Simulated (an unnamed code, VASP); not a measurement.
**One calculation of MgO, two programs**

File INCAR:

```
SYSTEM = MgO
  PREC = Accurate
  ENCUT = 840
  EDIFF = 1E-7
  ISMEAR = 0
  SIGMA = 0.1
  LREAL = .FALSE.
  LASPH = .TRUE.
  NELM = 120
  ALGO = Normal
  ISIF = 3
  LWAVE = .FALSE.
  LCHARG = .FALSE.
  GGA = PE
  IBRION = 2
  NSW = 90
  EDIFFG = -0.04
  GGA_COMPAT = .FALSE.
  NELMIN = 4
```

File KPOINTS:

```
Automatic mesh
0
G
  6 6 6
  0 0 0
```

File POSCAR:

```
MgO
1.0
    2.3511481200     -2.3511481200      0.0000000000
    2.3511481200      2.3511481200      0.0000000000
    0.0000000000      0.0000000000      3.3250255600
Mg O
2 2
Direct
    0.6250000000      0.6250000000      0.0000000000
    0.3750000000      0.3750000000      0.5000000000
    0.8750000000      0.1250000000      0.2500000000
    0.1250000000      0.8750000000      0.7500000000
```

Input for the unnamed code:

```yaml
crystal:
  lattice:
    - [2.35114812, -2.35114812, 0.0]
    - [2.35114812, 2.35114812, 0.0]
    - [0.0, 0.0, 3.32502556]
  atoms:
    - { symbol: Mg, position: [0.625, 0.625, 0.0] }
    - { symbol: Mg, position: [0.375, 0.375, 0.5] }
    - { symbol: O, position: [0.875, 0.125, 0.25] }
    - { symbol: O, position: [0.125, 0.875, 0.75] }
basis:
  ecutwfc: 420
kpoints:
  mp_grid: { grid: [6, 6, 6] }
hamiltonian:
  xc: pbe
scf:
  occupations: { method: gaussian, width: 0.1 }
  lower_state_search: "off"
output:
  forces: true
  stress: true
  eigenvalues: true
relax:
  adjacent_minimum: "off"
  f_tol: 0.04
  max_steps: 70
  cell: { stress_tol: 0.4 }
```

Alike in both runs: task relaxation of cell and atoms; functional PBE; k mesh 6 × 6 × 6; occupations gaussian, width 0.1 eV; no spin polarisation.

```csv
,VASP,unnamed code
version,VASP 6.6.1,unnamed code
potentials or method,"VASP PAW PBE potentials, release 64 (Mg_sv, O)","scalar-relativistic, plane waves, PAW"
plane-wave cutoff (eV),840,420
valence electrons in the cell,32,32
```

```csv
,VASP,unnamed code,unnamed code less VASP
"gap on the k mesh at the Fermi level, each at its own relaxed structure (eV)",3.43,3.49,+0.055
relaxed volume (Å³/atom),12.19,12.25,+0.061
relaxed length of the cell vector where the two differ most in proportion (Å),4.434,4.611,+0.1775
```

Noted on VASP's run: the volume moved by over 15 %.

Cost of the runs:

|  | unnamed code | VASP |
| --- | --- | --- |
| wall time | 59 s | not given |
| run on | 1 thread | 1 core |
| processor | Intel Xeon Platinum 8375C (Ice Lake) | AMD EPYC 7R43 (Zen 3) |
| launch command | `dft run input.yaml --threads 1 --pin off --max-ram 2560MiB --backend cpu --events-out ev --progress --plain --runs-dir out` | `mpirun -np 1 vasp_std > vasp.out` |

Each time is that of a single run on a host shared with other jobs, which can slow it. The unnamed code's time covers its whole relaxation, of 18 steps. The unnamed code was a development build.
